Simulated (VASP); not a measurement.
Write the native input for VASP 6.6.1 that does the following.

| Item | Value |
| --- | --- |
| Task | single point |
| Functional | PBEsol |
| Potentials or basis | VASP PAW PBE potentials, release 64 (Ba_sv, Pd, O) |
| Cutoff | 600 eV |
| k mesh | 6 × 6 × 6 |
| Occupations | fermi-dirac, width 0.03 eV |
| Spin | no spin polarisation |
| Dipole correction | no |
| Further INCAR settings | ALGO = Normal; EDIFF = 1e-06; NBANDS = 42 |

The structure of BaPdO2 lies in POSCAR:

```
BaPdO2
1.0
   -2.3766420367      2.3766420367      6.1487500928
    2.3766420367     -2.3766420367      6.1487500928
    2.3766420367      2.3766420367     -6.1487500928
Ba Pd O
2 2 4
Direct
    0.5000000000      0.5000000000      0.0000000000
    0.2500000000      0.7500000000      0.5000000000
    0.7500000000      0.2500000000      0.5000000000
    0.0000000000      0.0000000000      0.0000000000
    0.8750000000      0.9780657246      0.6030657246
    0.0219342754      0.6250000000      0.8969342754
    0.3750000000      0.2719342754      0.3969342754
    0.7280657246      0.1250000000      0.1030657246
```

One way to write it, as run:

INCAR

```
SYSTEM = BaPdO2
ALGO     = Normal         ! electronic algorithm
EDIFF    = 1E-6           ! SCF threshold, eV
ENCUT    = 600            ! plane-wave cutoff, eV
GGA      = PS             ! functional
GGA_COMPAT= .FALSE.      
ISIF     = 2              ! what is computed and relaxed
ISMEAR   = -1             ! smearing method
LASPH    = .TRUE.         ! aspherical terms in the spheres
LCHARG   = .FALSE.        ! write CHGCAR
LREAL    = .FALSE.        ! projectors in reciprocal space
LWAVE    = .FALSE.        ! write WAVECAR
NBANDS   = 42             ! bands
NELM     = 120            ! most SCF steps
PREC     = Accurate       ! precision mode
SIGMA    = 0.03           ! smearing width, eV
```

KPOINTS

```
k-points
0
G
  6 6 6
  0 0 0
```

Potentials or basis: VASP PAW PBE potentials, release 64 (Ba_sv, Pd, O).

Command:

```console
$ cat potpaw_PBE.64/Ba_sv/POTCAR potpaw_PBE.64/Pd/POTCAR potpaw_PBE.64/O/POTCAR > POTCAR
$ mpirun -np 1 vasp_std > vasp.out
```

Results of the run:

```yaml
Pressure: 1.3 GPa
Largest_force: 0.161 eV/Å
Band_gap_on_the_k_mesh: 0.13 eV (least direct gap 0.29 eV)
```

Caveat: the PAW data sets were made with another functional, which shifts forces and pressure a little; spin-orbit coupling is left out, which moves the levels of the heavy elements.

Wall time 6.7 min on 1 thread of Intel Xeon 8481C, with other jobs on the host, peak memory 0.51 GiB.
